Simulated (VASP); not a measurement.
# AlN in VASP: single point with PBE+D3(BJ)

Aim: the single point of AlN with PBE+D3(BJ).

All numbers are computed with VASP 6.6.1; they aren't measurements. Logs are shortened: lines on timing, memory, paths and dates and some standing lists are left out, and cuts for length are marked.

### Step 1. The cell of the first run

The cell holds a slab with vacuum, 4 atoms: a = 3.121 Å, b = 3.121 Å, c = 17.500 Å, α = 90.00°, β = 90.00°, γ = 120.00°.

### Step 2. Single point, PBE+D3(BJ) (layers slid over each other)

Input file INCAR:

```
SYSTEM = AlN
  PREC = Accurate
  ENCUT = 520
  EDIFF = 1E-6
  ISMEAR = 0
  SIGMA = 0.05
  LREAL = .FALSE.
  LASPH = .TRUE.
  NELM = 120
  ALGO = Normal
  ISIF = 2
  LWAVE = .FALSE.
  LCHARG = .FALSE.
  LDIPOL = .TRUE.
  IDIPOL = 3
  DIPOL = 0.5 0.5 0.380
  GGA = PE
  IVDW = 12
  NBANDS = 16
  GGA_COMPAT = .FALSE.
  NELMDL = -8
```

Input file KPOINTS:

```
regular mesh
0
G
  9 9 1
  0 0 0
```

Input file POSCAR:

```
AlN
1.0
    3.1214342214      0.0000000000      0.0000000000
   -1.5607171107      2.7032413320      0.0000000000
    0.0000000000      0.0000000000     17.5000000000
Al N
2 2
Direct
    0.3333333333      0.6666666667      0.2571428571
    0.6666666667      0.6666666667      0.5028571429
    0.6666666667      0.3333333333      0.2571428571
    1.0000000000      0.3333333333      0.5028571429
```

Potentials or basis: VASP PAW PBE potentials, release 64 (Al, N).

The run is started by

```sh
$ cat potpaw_PBE.64/Al/POTCAR potpaw_PBE.64/N/POTCAR > POTCAR
$ mpirun -np 1 vasp_std > vasp.out
```

OUTCAR:

```text
SYSTEM = AlN
   PREC = Accurate
   ENCUT = 520
   EDIFF = 1E-6
   ISMEAR = 0
   LREAL = .FALSE.
   LASPH = .TRUE.
   NELM = 120
   ISIF = 2
   GGA = PE
   IVDW = 12
   NELMDL = -8
 IVDW          = 12

 ion  position               nearest neighbor table
   1  0.333  0.667  0.257-   3 1.80   3 1.80   3 1.80
   2  0.667  0.667  0.503-   4 1.80   4 1.80   4 1.80
   3  0.667  0.333  0.257-   1 1.80   1 1.80   1 1.80
   4  0.000  0.333  0.503-   2 1.80   2 1.80   2 1.80

  LATTYP: Found a hexagonal cell.
 ALAT       =     3.1214342214
 C/A-ratio  =     5.6063971747

  Lattice vectors:

 A1 = (   3.1214342214,   0.0000000000,   0.0000000000)
 A2 = (  -1.5607171107,   2.7032413320,   0.0000000000)
 A3 = (   0.0000000000,   0.0000000000,  17.5000000000)

Analysis of symmetry for initial positions (statically):
=====================================================================
 Subroutine PRICEL returns:
 Original cell was already a primitive cell.

 Routine SETGRP: Setting up the symmetry group for a
 hexagonal supercell.

 Subroutine GETGRP returns: Found  2 space group operations
 (whereof  1 operations were pure point group operations)
 out of a pool of 24 trial point group operations.

The static configuration has the point symmetry C_1 .
 The point group associated with its full space group is C_2 .

Analysis of symmetry for dynamics (positions and initial velocities):
=====================================================================
 Subroutine PRICEL returns:
 Original cell was already a primitive cell.

 Routine SETGRP: Setting up the symmetry group for a
 hexagonal supercell.

 Subroutine GETGRP returns: Found  2 space group operations
 (whereof  1 operations were pure point group operations)
 out of a pool of 24 trial point group operations.

The dynamic configuration has the point symmetry C_1 .
 The point group associated with its full space group is C_2 .

 Subroutine INISYM returns: Found  2 space group operations
 (whereof  1 operations are pure point group operations),
 and found     1 'primitive' translations

----------------------------------------------------------------------------------------

                                     Primitive cell

  volume of cell :     147.6648

  direct lattice vectors                    reciprocal lattice vectors
     3.121434221  0.000000000  0.000000000     0.320365553  0.184963138  0.000000000
    -1.560717111  2.703241332  0.000000000     0.000000000  0.369926276  0.000000000
     0.000000000  0.000000000 17.500000000     0.000000000  0.000000000  0.057142857

  length of vectors
     3.121434221  3.121434221 17.500000000     0.369926276  0.369926276  0.057142857

  position of ions in fractional coordinates (direct lattice)
     0.333333333  0.666666667  0.257142857
     0.666666667  0.666666667  0.502857143
     0.666666667  0.333333333  0.257142857
     0.000000000  0.333333333  0.502857143

  ion indices of the primitive-cell ions
   primitive index   ion index
                 1           1
                 2           2
                 3           3
                 4           4

----------------------------------------------------------------------------------------

 KPOINTS: regular mesh

Automatic generation of k-mesh.
 Grid dimensions read from file:
 generate k-points for:    9    9    1

 Generating k-lattice:

  Cartesian coordinates                     Fractional coordinates (reciprocal lattice)
     0.035596173  0.020551460  0.000000000     0.111111111  0.000000000  0.000000000
     0.000000000  0.041102920  0.000000000     0.000000000  0.111111111  0.000000000
     0.000000000  0.000000000  0.057142857     0.000000000  0.000000000  1.000000000

  Length of vectors
     0.041102920  0.041102920  0.057142857

  Shift w.r.t. Gamma in fractional coordinates (k-lattice)
     0.000000000  0.000000000  0.000000000

 Subroutine IBZKPT returns following result:
 ===========================================

 Found     25 irreducible k-points:

 Following reciprocal coordinates:
            Coordinates               Weight
  0.000000  0.000000  0.000000      1.000000
  0.111111  0.000000  0.000000      4.000000
  0.000000  0.111111  0.000000      2.000000
  0.222222  0.000000  0.000000      4.000000
  0.000000  0.222222  0.000000      2.000000
  0.333333  0.000000  0.000000      4.000000
[... 16 lines left out ...]
 -0.222222 -0.444444  0.000000      4.000000
  0.444444  0.333333  0.000000      4.000000
   k-points           NKPTS =     25   k-points in BZ     NKDIM =     25   number of bands    NBANDS=     16
   number of dos      NEDOS =    301   number of ions     NIONS =      4
   total plane-waves  NPLWV =  80640
   dimension x,y,z NGX =    24 NGY =   24 NGZ =  140
   dimension x,y,z NGXF=    48 NGYF=   48 NGZF=  280
   ions per type =               2   2
   NGX,Y,Z   is equivalent  to a cutoff of  12.78, 12.78, 13.30 a.u.
   NGXF,Y,Z  is equivalent  to a cutoff of  25.56, 25.56, 26.60 a.u.
 SYSTEM =  AlN
   PREC   = accura    normal or accurate (medium, high low for compatibility)
   ISTART =      0    job   : 0-new  1-cont  2-samecut
   ICHARG =      2    charge: 1-file 2-atom 10-const
   ISPIN  =      1    spin polarized calculation?
   LNONCOLLINEAR =      F non collinear calculations
   LSORBIT =      F    spin-orbit coupling
   LASPH  =      T    aspherical Exc in radial PAW
   ENCUT  =  520.0 eV  38.22 Ry    6.18 a.u.   5.80  5.80 32.54*2*pi/ulx,y,z
   NELM   =    120;   NELMIN=  2; NELMDL= -8     # of ELM steps
   EDIFF  = 0.1E-05   stopping-criterion for ELM
   LREAL  =      F    real-space projection
   EDIFFG = 0.1E-04   stopping-criterion for IOM
   NSW    =      0    number of steps for IOM
   IBRION =     -1    ionic relax: 0-MD 1-quasi-New 2-CG
   NFREE  =      0    steps in history (QN), initial steepest desc. (CG)
   ISIF   =      2    stress and relaxation
   ISYM   =      2    0-nonsym 1-usesym 2-fastsym
   POTIM  = 0.5000    time-step for ionic-motion
   TEBEG  =    0.0;   TEEND  =   0.0 temperature during run
   PSTRESS=    0.0 pullay stress
   NELECT =      16.0000    total number of electrons
   NUPDOWN=      -1.0000    fix difference up-down
   EMIN   =  10.00;   EMAX   =-10.00  energy-range for DOS
   EFERMI =   0.00;   METHOD = LEGACY
   ISMEAR =     0;   SIGMA  =   0.05  broadening in eV -4-tet -1-fermi 0-gaus
   EFERMI_NEDOS =   21; number of points for ismear=-14 and -15
   IALGO  =     38    algorithm
   IMIX   =      4    mixing-type and parameters
     AMIX     =   0.40;   BMIX     =  1.00
     AMIX_MAG =   1.60;   BMIX_MAG =  1.00
  volume/ion in A,a.u.               =      36.92       249.12
  Fermi-wavevector in a.u.,A,eV,Ry     =   0.780469  1.474873  8.287748  0.609132
  Thomas-Fermi vector in A             =   1.883787
   LORBIT       =      0    0 simple, 1 ext, 2 COOP (PROOUT), +10 PAW based schemes
   GGA     = PE    functional components
   LHFCALC =     F    Hartree Fock is set to
   AEXX    =    0.0000 exact exchange contribution
   IVDW    =    12    specifies the selected vdW correction
   LEPSILON=     F    determine dielectric tensor
   LRPA    =     F    only Hartree local field effects (RPA)
 non-spin polarized calculation
 Gauss-broadening in eV      SIGMA  =   0.05
  energy-cutoff  :      520.00
  volume of cell :      147.66
 maximum number of plane-waves:      4006
   NGX = 11   NGY = 11   NGZ = 65

 dipolmoment           0.000000      0.000000      0.000109 electrons x Angstroem

 number of electron      15.9999999 magnetization

 dipolmoment           0.000000      0.000000     -0.000000 electrons x Angstroem

 Free energy of the ion-electron system (eV)
  ---------------------------------------------------
  ext. energy  EPLUGINS =         0.00000000
  ---------------------------------------------------
  free energy    TOTEN  =       -27.74944622 eV

  energy without entropy =      -27.74944622  energy(sigma->0) =      -27.74944622

 E-fermi :  -1.8282     XC(G=0):  -4.3330

 val. band max:       -2.0478669623   @ k =   0.3333   0.3333   0.0000
 cond. band min:       0.4372079209   @ k =   0.0000   0.0000   0.0000
 fundamental gap:      2.4850748831
 Fermi energy:        -1.8282119902

 k-point     1 :       0.0000    0.0000    0.0000
  band No.  band energies     occupation
      1     -15.8110      2.00000
      2     -15.7810      2.00000
      3      -4.6467      2.00000
      4      -4.0985      2.00000
      5      -2.8110      2.00000
      6      -2.8097      2.00000
[... 8 lines left out ...]
     15       6.0783      0.00000
     16       8.1625      0.00000

 k-point     2 :       0.1111    0.0000    0.0000
  band No.  band energies     occupation
      1     -15.6784      2.00000
      2     -15.6497      2.00000
      3      -4.4719      2.00000
      4      -3.9448      2.00000
      5      -3.4608      2.00000
      6      -3.4310      2.00000
[... 8 lines left out ...]
     15       6.1809      0.00000
     16       8.2583      0.00000

 k-point     3 :       0.0000    0.1111    0.0000
  band No.  band energies     occupation
      1     -15.6784      2.00000
      2     -15.6496      2.00000
      3      -4.4721      2.00000
      4      -3.9441      2.00000
      5      -3.4666      2.00000
      6      -3.4279      2.00000
[... 8 lines left out ...]
     15       6.1819      0.00000
     16       8.2600      0.00000

 k-point     4 :       0.2222    0.0000    0.0000
  band No.  band energies     occupation
      1     -15.3141      2.00000
      2     -15.2892      2.00000
      3      -4.7800      2.00000
      4      -4.7409      2.00000
      5      -3.9554      2.00000
      6      -3.4855      2.00000
[... 8 lines left out ...]
     15       6.6432      0.00000
     16       7.4579      0.00000

 k-point     5 :       0.0000    0.2222    0.0000
  band No.  band energies     occupation
      1     -15.3143      2.00000
      2     -15.2889      2.00000
      3      -4.7900      2.00000
      4      -4.7328      2.00000
      5      -3.9572      2.00000
      6      -3.4841      2.00000
[... 8 lines left out ...]
     15       6.6057      0.00000
     16       7.5789      0.00000

 k-point     6 :       0.3333    0.0000    0.0000
  band No.  band energies     occupation
      1     -14.8334      2.00000
      2     -14.8151      2.00000
      3      -6.0455      2.00000
      4      -6.0117      2.00000
      5      -3.3815      2.00000
      6      -3.3758      2.00000
[... 8 lines left out ...]
     15       6.4191      0.00000
     16       7.1458      0.00000
[... 267 lines left out ...]
 k-point    21 :      -0.4444    0.2222    0.0000
  band No.  band energies     occupation
      1     -14.6055      2.00000
      2     -14.5909      2.00000
      3      -6.0809      2.00000
      4      -6.0449      2.00000
      5      -4.3190      2.00000
      6      -4.2913      2.00000
[... 8 lines left out ...]
     15       6.9262      0.00000
     16       7.1105      0.00000

 k-point    22 :       0.3333    0.2222    0.0000
  band No.  band energies     occupation
      1     -14.3145      2.00000
      2     -14.3051      2.00000
      3      -6.4032      2.00000
      4      -6.3698      2.00000
      5      -4.8790      2.00000
      6      -4.8554      2.00000
[... 8 lines left out ...]
     15       7.0103      0.00000
     16       7.7033      0.00000

 k-point    23 :      -0.2222   -0.4444    0.0000
  band No.  band energies     occupation
      1     -14.3156      2.00000
      2     -14.3038      2.00000
      3      -6.4162      2.00000
      4      -6.3588      2.00000
      5      -4.8771      2.00000
      6      -4.8560      2.00000
[... 8 lines left out ...]
     15       6.9541      0.00000
     16       7.7116      0.00000

 k-point    24 :       0.4444    0.3333    0.0000
  band No.  band energies     occupation
      1     -14.3138      2.00000
      2     -14.3060      2.00000
      3      -6.4016      2.00000
      4      -6.3696      2.00000
      5      -4.8847      2.00000
      6      -4.8512      2.00000
[... 8 lines left out ...]
     15       7.1226      0.00000
     16       7.6837      0.00000

 [... further k-points ...]

------------------------ aborting loop because EDIFF is reached ----------------------------------------

 vacuum level on the upper side and lower side of the slab       (xc-potential included)        -0.109        -0.109

 Edisp (eV)   -0.46986

 E8    (eV) :    -0.1868

  FORCE on cell =-STRESS in cart. coord.  units (eV):
  Direction    XX          YY          ZZ          XY          YZ          ZX
  --------------------------------------------------------------------------------------
  -------------------------------------------------------------------------------------
  Total      -0.08919    -0.16159    -0.40197     0.00000     0.00000     0.08495
  in kB      -0.96771    -1.75322    -4.36143     0.00000     0.00000     0.92171
  external pressure =       -2.36 kB  Pullay stress =        0.00 kB

 VOLUME and BASIS-vectors are now :
 -----------------------------------------------------------------------------
  energy-cutoff  :      520.00
  volume of cell :      147.66
      direct lattice vectors                 reciprocal lattice vectors
     3.121434221  0.000000000  0.000000000     0.320365553  0.184963138  0.000000000
    -1.560717111  2.703241332  0.000000000     0.000000000  0.369926276  0.000000000
     0.000000000  0.000000000 17.500000000     0.000000000  0.000000000  0.057142857

 POSITION                                       TOTAL-FORCE (eV/Angst)
 -----------------------------------------------------------------------------------
     -0.00000      1.80216      4.50000        -0.006702     -0.006861      0.086624
      1.04048      1.80216      8.80000         0.006702     -0.006861     -0.086624
      1.56072      0.90108      4.50000        -0.013019      0.006861     -0.000774
     -0.52024      0.90108      8.80000         0.013019      0.006861      0.000774
 -----------------------------------------------------------------------------------
    total drift:                               -0.000001     -0.000049     -0.000019

  FREE ENERGIE OF THE ION-ELECTRON SYSTEM (eV)
  ---------------------------------------------------
  free  energy   TOTEN  =       -28.2193083768 eV

  energy  without entropy=      -28.2193083768  energy(sigma->0) =      -28.21930838

 vacuum level on the upper side and lower side of the slab         3.133         3.135
```

It took 1.7 min on 1 thread of Intel Xeon 8481C, shared host; peak memory 0.29 GiB.

What came out:

- Free energy: -28.2193 eV
- Largest force: 0.087 eV/Å
- Band gap on the k mesh: 2.49 eV (least direct gap 3.24 eV)
- Dispersion energy per atom: -0.117 eV

Forces on the atoms (eV/Å):
```
Al  -0.007 -0.007  0.087
Al   0.007 -0.007 -0.087
N   -0.013  0.007 -0.001
N    0.013  0.007  0.001
```

Levels at points of the mesh, in eV from the valence-band top:
| k point | band 6 | band 7 | band 8 | band 9 | band 10 | band 11 |
| --- | --- | --- | --- | --- | --- | --- |
| (0.00, 0.00, 0.00) | -0.76 | -0.76 | -0.76 | 2.49 | 3.62 | 4.92 |

Caveat: the cell differs from its parent crystal (layers slid over each other).
